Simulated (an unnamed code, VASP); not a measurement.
# Two plane-wave programs on SiRu

INCAR

```
ALGO = Normal ; EDIFF = 1E-6
ENCUT = 500 ; GGA = PS
GGA_COMPAT = False ; ISIF = 2
ISMEAR = 0 ; LASPH = True
LCHARG = False ; LREAL = False
LWAVE = False ; NBANDS = 16
NELM = 120 ; PREC = Accurate
SIGMA = 0.15
```

The input KPOINTS:

```
k-points
0
Gamma
  16 16 16
```

POSCAR

```
SiRu
1.0
    2.9161240700      0.0000000000      0.0000000000
    0.0000000000      2.9161240700      0.0000000000
    0.0000000000      0.0000000000      2.9161240700
Si Ru
1 1
Direct
    0.5000000000      0.5000000000      0.5000000000
    0.0000000000      0.0000000000      0.0000000000
```

Input for the unnamed code:

```yaml
crystal:
  lattice:
    - [2.91612407, 0.0, 0.0]
    - [0.0, 2.91612407, 0.0]
    - [0.0, 0.0, 2.91612407]
  atoms:
    - { symbol: Si, position: [0.5, 0.5, 0.5] }
    - { symbol: Ru, position: [0.0, 0.0, 0.0] }
basis:
  ecutwfc: 420
kpoints:
  mp_grid: { grid: [16, 16, 16] }
hamiltonian:
  xc: pbesol
scf:
  occupations: { method: gaussian, width: 0.15 }
output:
  forces: true
  stress: true
  eigenvalues: true
```

Alike in both runs: task single point; functional PBEsol; k mesh 16 × 16 × 16; occupations gaussian, width 0.15 eV; no spin polarisation.

|  | VASP | unnamed code |
| --- | --- | --- |
| version | VASP 6.6.1 | unnamed code |
| potentials or method | VASP PAW PBE potentials, release 64 (Si, Ru_pv), cutoff 500 eV | scalar-relativistic, plane waves, PAW |
| valence electrons in the cell | 18 | 20 |

|  | VASP | unnamed code | unnamed code less VASP |
| --- | --- | --- | --- |
| gap on the k mesh at the Fermi level (eV) | none | none | - |
| pressure (GPa) | -1.5 | -1.7 | -0.21 |

VASP's potentials were made for PBE, not for PBEsol. A gap of «none» marks a metal or a gap that the smearing closes. VASP's potentials hold 18 valence electrons a cell and the unnamed code's 20, so a difference there can come from the potentials and not from the codes.

How long it took:

- unnamed code: 3.4 s of wall time on 1 thread (processor not recorded), started by `dft run input.yaml --threads 1 --pin off --max-ram 1228MiB --backend cpu --events-out ev --progress --plain --runs-dir out`.

Each time is that of a single run on a host shared with other jobs, which can slow it. A run may also have computed things that aren't shown. The unnamed code was a development build. These times show the scale of the cost.
